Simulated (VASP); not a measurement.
Input of a VASP 6.6.1 run:

Contents of INCAR:

```
ALGO = Normal
EDIFF = 1E-8
ENCUT = 520
GGA_COMPAT = F
ISIF = 2
ISMEAR = -1
LASPH = T
LCHARG = F
LEFG = T
LREAL = F
LWAVE = F
NBANDS = 10
NELM = 120
PREC = Accurate
SIGMA = 0.05
```

KPOINTS

```
k-points
0
Gamma
  14 14 14
```

POSCAR

```
Re
1.0
    0.0000000000      1.9750000000      1.9750000000
    1.9750000000      0.0000000000      1.9750000000
    1.9750000000      1.9750000000      0.0000000000
Re
1
Direct
    0.0000000000      0.0000000000      0.0000000000
```

Potentials or basis: VASP PAW LDA potentials, release 64 (Re).

Run with:

```sh
$ cat potpaw_LDA.64/Re/POTCAR > POTCAR
$ mpirun -np 1 vasp_std > vasp.out
```

Question: Predict the pressure.

Answer: -23.1 GPa.

Question: What does it give for the band gap on the k mesh?

Answer: Zero (an odd number of electrons rules out a gap without spin polarisation).

Caveat: the cell stands under tension; spin-orbit coupling is left out, which moves the levels of the heavy elements.

Run time: the VASP run behind this took 23 s of wall time on one MPI rank of AMD EPYC 7R13 (Zen 3). The host was shared, so the time is rough.
